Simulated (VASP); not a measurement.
# MgS (F-43m) in VASP: further runs

Runs on MgS. Level: PBEsol. Tasks: single point.

All numbers are computed with VASP 6.6.1; they aren't measurements. Logs are shortened: lines on timing, memory, paths and dates and some standing lists are left out, and cuts for length are marked.

## (1) The cell of the first run

The structure is cubic, space group F-43m (No. 216). The conventional cell has a = 5.652 Å, b = 5.652 Å, c = 5.652 Å, α = 90.00°, β = 90.00°, γ = 90.00°. Mg (site symmetry -43m) has 4 S at 2.45 Å within 3.2 Å. S (site symmetry -43m) has 4 Mg at 2.45 Å within 3.2 Å.

## (2) Single point, PBEsol

INCAR reads:

```
SYSTEM = MgS
  PREC = Accurate
  ENCUT = 600
  EDIFF = 1E-6
  ISMEAR = 0
  SIGMA = 0.02
  LREAL = .FALSE.
  LASPH = .TRUE.
  NELM = 120
  ALGO = Normal
  ISIF = 2
  LWAVE = .FALSE.
  LCHARG = .TRUE.
  GGA = PS
  LELF = .TRUE.
  LVHAR = .TRUE.
  NBANDS = 16
  GGA_COMPAT = .FALSE.
```

KPOINTS reads:

```
Automatic mesh
0
G
  6 4 6
  0 0 0
```

POSCAR reads:

```
MgS
1.0
    3.9962471676      0.0000000000      0.0000000000
    0.0000000000      5.6515469315      0.0000000000
    0.0000000000      0.0000000000      3.9962471676
Mg S
2 2
Direct
    0.0000000000      0.0000000000      0.0000000000
    0.5000000000      0.5000000000      0.5000000000
    0.5000000000      0.2500000000      0.0000000000
    0.0000000000      0.7500000000      0.5000000000
```

Potentials or basis: VASP PAW PBE potentials, release 64 (Mg, S).

Started as:

```bash
$ cat potpaw_PBE.64/Mg/POTCAR potpaw_PBE.64/S/POTCAR > POTCAR
$ mpirun -np 1 vasp_std > vasp.out
```

OUTCAR:

```text
SYSTEM = MgS
   PREC = Accurate
   ENCUT = 600
   EDIFF = 1E-6
   ISMEAR = 0
   LREAL = .FALSE.
   LASPH = .TRUE.
   NELM = 120
   ISIF = 2
   GGA = PS

 ion  position               nearest neighbor table
   1  0.000  0.000  0.000-   3 2.45   4 2.45   4 2.45   3 2.45
   2  0.500  0.500  0.500-   3 2.45   4 2.45   3 2.45   4 2.45
   3  0.500  0.250  0.000-   1 2.45   2 2.45   2 2.45   1 2.45
   4  0.000  0.750  0.500-   1 2.45   2 2.45   1 2.45   2 2.45

  LATTYP: Found a simple tetragonal cell.
 ALAT       =     3.9962471676
 C/A-ratio  =     1.4142135595

  Lattice vectors:

 A1 = (  -3.9962471676,   0.0000000000,   0.0000000000)
 A2 = (   0.0000000000,   0.0000000000,   3.9962471676)
 A3 = (   0.0000000000,   5.6515469315,   0.0000000000)

Analysis of symmetry for initial positions (statically):
=====================================================================
 Subroutine PRICEL returns following result:

  LATTYP: Found a face centered cubic cell.
 ALAT       =     5.6515469373

  Lattice vectors:

 A1 = (  -1.9981235838,   2.8257734658,   1.9981235838)
 A2 = (  -0.0000000000,   0.0000000000,   3.9962471676)
 A3 = (   1.9981235838,   2.8257734658,   1.9981235838)

   2 primitive cells build up your supercell.

 Routine SETGRP: Setting up the symmetry group for a
 simple tetragonal supercell.

 Subroutine GETGRP returns: Found  8 space group operations
 (whereof  8 operations were pure point group operations)
 out of a pool of 16 trial point group operations.

The static configuration has the point symmetry D_2d.

Analysis of symmetry for dynamics (positions and initial velocities):
=====================================================================
 Subroutine PRICEL returns following result:

  LATTYP: Found a face centered cubic cell.
 ALAT       =     5.6515469373

  Lattice vectors:

 A1 = (  -1.9981235838,   2.8257734658,   1.9981235838)
 A2 = (  -0.0000000000,   0.0000000000,   3.9962471676)
 A3 = (   1.9981235838,   2.8257734658,   1.9981235838)

   2 primitive cells build up your supercell.

 Routine SETGRP: Setting up the symmetry group for a
 simple tetragonal supercell.

 Subroutine GETGRP returns: Found  8 space group operations
 (whereof  8 operations were pure point group operations)
 out of a pool of 16 trial point group operations.

The dynamic configuration has the point symmetry D_2d.

 Subroutine INISYM returns: Found  8 space group operations
 (whereof  8 operations are pure point group operations),
 and found     2 'primitive' translations

----------------------------------------------------------------------------------------

                                     Primitive cell

  volume of cell :      45.1276

  direct lattice vectors                    reciprocal lattice vectors
    -1.998123584  2.825773466  1.998123584    -0.250234772  0.176942705 -0.000000000
    -0.000000000  0.000000000  3.996247168     0.000000000 -0.176942705  0.250234772
     1.998123584  2.825773466  1.998123584     0.250234772  0.176942705  0.000000000

  length of vectors
     3.996247164  3.996247168  3.996247164     0.306473754  0.306473754  0.306473754

  position of ions in fractional coordinates (direct lattice)
     0.000000000  0.000000000  0.000000000
     0.750000000  0.750000000  0.750000000

  ion indices of the primitive-cell ions
   primitive index   ion index
                 1           1
                 2           3

----------------------------------------------------------------------------------------

 KPOINTS: Automatic mesh

Automatic generation of k-mesh.
 Grid dimensions read from file:
 generate k-points for:    6    4    6

 Generating k-lattice:

  Cartesian coordinates                     Fractional coordinates (reciprocal lattice)
     0.041705795  0.000000000  0.000000000     0.166666667  0.000000000  0.000000000
     0.000000000  0.044235676  0.000000000     0.000000000  0.250000000  0.000000000
     0.000000000  0.000000000  0.041705795     0.000000000  0.000000000  0.166666667

  Length of vectors
     0.041705795  0.044235676  0.041705795

  Shift w.r.t. Gamma in fractional coordinates (k-lattice)
     0.000000000  0.000000000  0.000000000

 Subroutine IBZKPT returns following result:
 ===========================================

 Found     30 irreducible k-points:

 Following reciprocal coordinates:
            Coordinates               Weight
  0.000000  0.000000  0.000000      1.000000
  0.166667  0.000000  0.000000      4.000000
  0.333333  0.000000  0.000000      4.000000
  0.500000  0.000000  0.000000      2.000000
  0.000000  0.250000  0.000000      2.000000
  0.166667  0.250000  0.000000      8.000000
[... 16 lines left out ...]
  0.500000  0.000000  0.333333      4.000000
  0.333333  0.250000  0.333333      8.000000
 [... further k-points ...]
   k-points           NKPTS =     30   k-points in BZ     NKDIM =     30   number of bands    NBANDS=     16
   number of dos      NEDOS =    301   number of ions     NIONS =      4
   total plane-waves  NPLWV =  49152
   dimension x,y,z NGX =    32 NGY =   48 NGZ =   32
   dimension x,y,z NGXF=    64 NGYF=   96 NGZF=   64
   ions per type =               2   2
   NGX,Y,Z   is equivalent  to a cutoff of  13.31, 14.12, 13.31 a.u.
   NGXF,Y,Z  is equivalent  to a cutoff of  26.62, 28.24, 26.62 a.u.
 SYSTEM =  MgS
   PREC   = accura    normal or accurate (medium, high low for compatibility)
   ISTART =      0    job   : 0-new  1-cont  2-samecut
   ICHARG =      2    charge: 1-file 2-atom 10-const
   ISPIN  =      1    spin polarized calculation?
   LNONCOLLINEAR =      F non collinear calculations
   LSORBIT =      F    spin-orbit coupling
   LASPH  =      T    aspherical Exc in radial PAW
   ENCUT  =  600.0 eV  44.10 Ry    6.64 a.u.   7.98 11.29  7.98*2*pi/ulx,y,z
   NELM   =    120;   NELMIN=  2; NELMDL= -5     # of ELM steps
   EDIFF  = 0.1E-05   stopping-criterion for ELM
   LREAL  =      F    real-space projection
   EDIFFG = 0.1E-04   stopping-criterion for IOM
   NSW    =      0    number of steps for IOM
   IBRION =     -1    ionic relax: 0-MD 1-quasi-New 2-CG
   NFREE  =      0    steps in history (QN), initial steepest desc. (CG)
   ISIF   =      2    stress and relaxation
   ISYM   =      2    0-nonsym 1-usesym 2-fastsym
   POTIM  = 0.5000    time-step for ionic-motion
   TEBEG  =    0.0;   TEEND  =   0.0 temperature during run
   PSTRESS=    0.0 pullay stress
   NELECT =      16.0000    total number of electrons
   NUPDOWN=      -1.0000    fix difference up-down
   EMIN   =  10.00;   EMAX   =-10.00  energy-range for DOS
   EFERMI =   0.00;   METHOD = LEGACY
   ISMEAR =     0;   SIGMA  =   0.02  broadening in eV -4-tet -1-fermi 0-gaus
   EFERMI_NEDOS =   21; number of points for ismear=-14 and -15
   IALGO  =     38    algorithm
   IMIX   =      4    mixing-type and parameters
     AMIX     =   0.40;   BMIX     =  1.00
     AMIX_MAG =   1.60;   BMIX_MAG =  1.00
  volume/ion in A,a.u.               =      22.56       152.27
  Fermi-wavevector in a.u.,A,eV,Ry     =   0.919653  1.737893 11.507294  0.845762
  Thomas-Fermi vector in A             =   2.044871
   LORBIT       =      0    0 simple, 1 ext, 2 COOP (PROOUT), +10 PAW based schemes
   GGA     = PS    functional components
   LHFCALC =     F    Hartree Fock is set to
   AEXX    =    0.0000 exact exchange contribution
   IVDW    =     0    specifies the selected vdW correction
   LEPSILON=     F    determine dielectric tensor
   LRPA    =     F    only Hartree local field effects (RPA)
 non-spin polarized calculation
 Gauss-broadening in eV      SIGMA  =   0.02
  energy-cutoff  :      600.00
  volume of cell :       90.26
 maximum number of plane-waves:      3080
 NGX is ok and might be reduce to    32

 number of electron      16.0000001 magnetization

 Free energy of the ion-electron system (eV)
  ---------------------------------------------------
  ext. energy  EPLUGINS =         0.00000000
  ---------------------------------------------------
  free energy    TOTEN  =       -17.83575875 eV

  energy without entropy =      -17.83575875  energy(sigma->0) =      -17.83575875

 E-fermi :   1.1603     XC(G=0):  -8.5978

 val. band max:        1.0353312821   @ k =   0.0000   0.0000   0.0000
 cond. band min:       4.3581502679   @ k =   0.0000   0.0000   0.0000
 fundamental gap:      3.3228189858
 Fermi energy:         1.1603178163

 k-point     1 :       0.0000    0.0000    0.0000
  band No.  band energies     occupation
      1     -10.2520      2.00000
      2      -9.3239      2.00000
      3      -1.8321      2.00000
      4      -0.0200      2.00000
      5      -0.0200      2.00000
      6       1.0353      2.00000
[... 8 lines left out ...]
     15      11.8304      0.00000
     16      11.8305      0.00000

 k-point     2 :       0.1667    0.0000    0.0000
  band No.  band energies     occupation
      1     -10.1461      2.00000
      2      -9.3239      2.00000
      3      -1.6692      2.00000
      4      -0.5272      2.00000
      5       0.0840      2.00000
      6       0.2847      2.00000
[... 8 lines left out ...]
     15      10.9272      0.00000
     16      11.2360      0.00000

 k-point     3 :       0.3333    0.0000    0.0000
  band No.  band energies     occupation
      1      -9.8748      2.00000
      2      -9.3766      2.00000
      3      -1.4149      2.00000
      4      -1.0074      2.00000
      5      -0.8222      2.00000
      6       0.3303      2.00000
[... 8 lines left out ...]
     15       9.9122      0.00000
     16      10.2335      0.00000
[... 362 lines left out ...]
 k-point    23 :       0.5000    0.0000    0.3333
  band No.  band energies     occupation
      1      -9.3886      2.00000
      2      -9.3886      2.00000
      3      -1.6539      2.00000
      4      -1.6539      2.00000
      5      -0.1218      2.00000
      6      -0.1218      2.00000
[... 8 lines left out ...]
     15      12.1134      0.00000
     16      12.1134      0.00000

 k-point    24 :       0.3333    0.2500    0.3333
  band No.  band energies     occupation
      1      -9.5412      2.00000
      2      -9.3512      2.00000
      3      -1.4174      2.00000
      4      -1.4141      2.00000
      5      -1.0026      2.00000
      6      -0.1108      2.00000
[... 8 lines left out ...]
     15      10.6451      0.00000
     16      11.0753      0.00000

 [... further k-points ...]

------------------------ aborting loop because EDIFF is reached ----------------------------------------

  FORCE on cell =-STRESS in cart. coord.  units (eV):
  Direction    XX          YY          ZZ          XY          YZ          ZX
  --------------------------------------------------------------------------------------
  -------------------------------------------------------------------------------------
  Total       -0.0316776     -0.0360676     -0.0316776      0.0000000      0.0000000      0.0000000
  in kB       -0.5623297     -0.6402600     -0.5623297      0.0000000      0.0000000      0.0000000
  external PRESSURE =      -0.5883065 kB  Pullay stress =       0.0000000 kB

 VOLUME and BASIS-vectors are now :
 -----------------------------------------------------------------------------
  energy-cutoff  :      600.00
  volume of cell :       90.26
      direct lattice vectors                 reciprocal lattice vectors
     3.996247168  0.000000000  0.000000000     0.250234772  0.000000000  0.000000000
     0.000000000  5.651546932  0.000000000     0.000000000  0.176942705  0.000000000
     0.000000000  0.000000000  3.996247168     0.000000000  0.000000000  0.250234772

 POSITION                                       TOTAL-FORCE (eV/Angst)
 -----------------------------------------------------------------------------------
      0.00000      0.00000      0.00000         0.000000     -0.000000     -0.000000
      1.99812      2.82577      1.99812         0.000000     -0.000000      0.000000
      1.99812      1.41289      0.00000        -0.000000      0.000000     -0.000000
      0.00000      4.23866      1.99812        -0.000000      0.000000      0.000000
 -----------------------------------------------------------------------------------
    total drift:                                0.000000      0.000000      0.000000

  FREE ENERGIE OF THE ION-ELECTRON SYSTEM (eV)
  ---------------------------------------------------
  free  energy   TOTEN  =       -17.8357587547 eV

  energy  without entropy=      -17.8357587547  energy(sigma->0) =      -17.83575875
```

Run time: 42 s. Hardware: 1 thread of Intel Xeon 8481C, shared host; peak memory 0.23 GiB.

Results:

```
Free energy            : -17.8358 eV
Pressure               : -0.1 GPa
Band gap on the k mesh : 3.32 eV
```

Levels at points of the mesh, in eV from the valence-band top:
```
           k point  band 6  band 7  band 8  band 9  band 10  band 11
(0.00, 0.00, 0.00)    0.00    0.00    0.00    3.32     3.71     5.55
(0.50, 0.00, 0.00)   -1.43   -0.35   -0.35    6.28     6.28     6.71
(0.00, 0.50, 0.00)   -0.58   -0.58   -0.58    5.03     5.03     6.45
(0.50, 0.50, 0.00)   -0.33   -0.33   -0.33    5.01     5.01     7.55
(0.50, 0.00, 0.50)   -1.06   -1.06   -1.06    3.71     3.71     5.55
(0.50, 0.50, 0.50)   -1.89   -1.37   -1.37    5.39     5.39     7.92
```

Caveat: the PAW data sets were made with another functional, which shifts forces and pressure a little.

## (3) Single point, PBEsol

INCAR reads:

```
SYSTEM = MgS
  ALGO = Normal
  EDIFF = 1E-6
  ENCUT = 600
  GGA = PS
  GGA_COMPAT = .FALSE.
  ISIF = 2
  ISMEAR = 0
  LASPH = .TRUE.
  LCHARG = .FALSE.
  LREAL = .FALSE.
  LWAVE = .FALSE.
  NBANDS = 16
  NELM = 120
  PREC = Accurate
  SIGMA = 0.1
```

KPOINTS reads:

```
k-points
0
G
  4 4 4
  0 0 0
```

POSCAR reads:

```
MgS
1.0
    3.9962471574      0.0000000000      0.0000000000
    0.0000000000      5.6515469315      0.0000000000
    0.0000000000      0.0000000000      3.9962471779
Mg S
2 2
Direct
    0.0000000000      0.0000000000      0.0000000000
    0.5000000000      0.5000000000      0.4999970000
    0.5000000000      0.2500000000      0.0000000000
    0.0000000000      0.7500000000      0.4999970000
```

Potentials or basis: VASP PAW PBE potentials, release 64 (Mg, S).

Started as:

```bash
$ cat potpaw_PBE.64/Mg/POTCAR potpaw_PBE.64/S/POTCAR > POTCAR
$ mpirun -np 1 vasp_std > vasp.out
```

OUTCAR:

```text
SYSTEM = MgS
   EDIFF = 1E-6
   ENCUT = 600
   GGA = PS
   ISIF = 2
   ISMEAR = 0
   LASPH = .TRUE.
   LREAL = .FALSE.
   NELM = 120
   PREC = Accurate

 ion  position               nearest neighbor table
   1  0.000  0.000  0.000-   4 2.45   3 2.45   3 2.45   4 2.45
   2  0.500  0.500  0.500-   3 2.45   4 2.45   4 2.45   3 2.45
   3  0.500  0.250  0.000-   2 2.45   1 2.45   1 2.45   2 2.45
   4  0.000  0.750  0.500-   1 2.45   2 2.45   2 2.45   1 2.45

  LATTYP: Found a simple tetragonal cell.
[... 547 lines left out ...]

  FORCE on cell =-STRESS in cart. coord.  units (eV):
  Direction    XX          YY          ZZ          XY          YZ          ZX
  --------------------------------------------------------------------------------------
  -------------------------------------------------------------------------------------
  Total        0.0120167     -0.0709530      0.0120167      0.0000000      0.0000000      0.0000000
  in kB        0.2133155     -1.2595331      0.2133155      0.0000000      0.0000000      0.0000000
  external PRESSURE =      -0.2776340 kB  Pullay stress =       0.0000000 kB

 VOLUME and BASIS-vectors are now :
 -----------------------------------------------------------------------------
  energy-cutoff  :      600.00
  volume of cell :       90.26
      direct lattice vectors                 reciprocal lattice vectors
     3.996247157  0.000000000  0.000000000     0.250234773  0.000000000  0.000000000
     0.000000000  5.651546932  0.000000000     0.000000000  0.176942705  0.000000000
     0.000000000  0.000000000  3.996247178     0.000000000  0.000000000  0.250234772

 POSITION                                       TOTAL-FORCE (eV/Angst)
 -----------------------------------------------------------------------------------
      0.00000      0.00000      0.00000        -0.000000      0.000000      0.000000
      1.99812      2.82577      1.99811        -0.000000      0.000000      0.000000
      1.99812      1.41289      0.00000         0.000000      0.000000      0.000000
      0.00000      4.23866      1.99811        -0.000000      0.000000     -0.000000
 -----------------------------------------------------------------------------------
    total drift:                                0.000000      0.000000      0.006770

  FREE ENERGIE OF THE ION-ELECTRON SYSTEM (eV)
  ---------------------------------------------------
  free  energy   TOTEN  =       -17.8254302235 eV

  energy  without entropy=      -17.8254302235  energy(sigma->0) =      -17.82543022
```

OSZICAR:

```text
N       E                     dE             d eps       ncg     rms          rms(c)
DAV:   1     0.639229694854E+02    0.63923E+02   -0.66324E+03   584   0.905E+02
DAV:   2    -0.126691735642E+02   -0.76592E+02   -0.69348E+02   840   0.141E+02
DAV:   3    -0.187236451391E+02   -0.60545E+01   -0.60298E+01   760   0.421E+01
DAV:   4    -0.187962968611E+02   -0.72652E-01   -0.72643E-01   712   0.573E+00
DAV:   5    -0.187975942324E+02   -0.12974E-02   -0.12973E-02   792   0.764E-01    0.529E+00
DAV:   6    -0.179016922096E+02    0.89590E+00   -0.13229E+00   592   0.529E+00    0.386E+00
DAV:   7    -0.178225102111E+02    0.79182E-01   -0.32686E-01   648   0.266E+00    0.278E+00
DAV:   8    -0.178275060071E+02   -0.49958E-02   -0.28743E-02   600   0.109E+00    0.166E+00
DAV:   9    -0.178252352908E+02    0.22707E-02   -0.37782E-03   672   0.390E-01    0.406E-01
DAV:  10    -0.178254140208E+02   -0.17873E-03   -0.95432E-04   720   0.141E-01    0.290E-02
DAV:  11    -0.178254309865E+02   -0.16966E-04   -0.38030E-05   632   0.340E-02    0.673E-02
DAV:  12    -0.178254299325E+02    0.10541E-05   -0.61009E-06   736   0.125E-02    0.718E-03
DAV:  13    -0.178254302235E+02   -0.29104E-06   -0.25568E-07   488   0.290E-03
   1 F= -.17825430E+02 E0= -.17825430E+02  d E =-.182052E-11
```

Wall time 22 s (1 thread of Intel Xeon 8481C, shared host); peak memory 0.22 GiB.

What came out:

```yaml
Free_energy: -17.8254 eV
Pressure: 0.0 GPa
Band_gap_on_the_k_mesh: 3.32 eV
```

Levels at points of the mesh, in eV from the valence-band top:
| k point | band 6 | band 7 | band 8 | band 9 | band 10 | band 11 |
| --- | --- | --- | --- | --- | --- | --- |
| (0.00, 0.00, 0.00) | 0.00 | 0.00 | 0.00 | 3.32 | 3.70 | 5.55 |
| (0.50, 0.00, 0.00) | -1.43 | -0.35 | -0.35 | 6.27 | 6.27 | 6.71 |
| (0.00, 0.50, 0.00) | -0.58 | -0.58 | -0.58 | 5.03 | 5.03 | 6.44 |
| (0.50, 0.50, 0.00) | -0.33 | -0.33 | -0.33 | 5.01 | 5.01 | 7.55 |
| (0.50, 0.00, 0.50) | -1.06 | -1.06 | -1.06 | 3.70 | 3.70 | 5.55 |
| (0.50, 0.50, 0.50) | -1.89 | -1.37 | -1.37 | 5.39 | 5.39 | 7.91 |

Caveat: the PAW data sets were made with another functional, which shifts forces and pressure a little. A k mesh can miss the band edges.
